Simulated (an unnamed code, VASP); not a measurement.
# In3GaP4: VASP beside the unnamed code

```
In Ga P
1.0
     5.46394    0.00000    0.00000
     0.00000    5.46394    0.00000
     0.00000    0.00000    5.46394
In Ga P
3 1 4
Direct
  0.00000 0.00000 0.50000
  0.50000 0.00000 0.00000
  0.00000 0.50000 0.00000
  0.50000 0.50000 0.50000
  0.50000 0.50000 0.00000
  0.00000 0.50000 0.50000
  0.50000 0.00000 0.50000
  0.00000 0.00000 0.00000
```

Alike in both runs: task relaxation of cell and atoms; functional PBE; k mesh 8 × 8 × 8; occupations gaussian, width 0.1 eV; no spin polarisation.

|  | VASP | unnamed code |
| --- | --- | --- |
| version | VASP 6.6.1 | unnamed code |
| potentials or method | VASP PAW PBE potentials, release 64 (In_d, Ga_d, P) | scalar-relativistic, plane waves, PAW |
| plane-wave cutoff (eV) | 600 | 420 |
| valence electrons in the cell | 72 | 72 |

```csv
,VASP,unnamed code,unnamed code less VASP
"gap on the k mesh at the Fermi level, each at its own relaxed structure (eV)",none,none,-
relaxed volume (Å³/atom),20.36,20.36,+0.006
relaxed length of the cell vector where the two differ most in proportion (Å),5.461,5.461,+0.0005
```

A gap of «none» marks a metal or a gap that the smearing closes.

Time and hardware:

|  | VASP | unnamed code |
| --- | --- | --- |
| wall time | not given | 120 s |
| run on | 1 core | 1 thread |
| processor | Intel Xeon 8259CL | Intel Xeon at 2.7 GHz |
| launch command | `mpirun -np 1 vasp_std > vasp.out` | `dft run input.yaml --threads 1 --pin off --max-ram 2560MiB --backend cpu --events-out ev --progress --plain --runs-dir out` |

Each run was timed once on a shared host, so it is rough. The unnamed code's time covers its whole relaxation, of 4 steps. The unnamed code was a development build. These times show the scale of the cost.
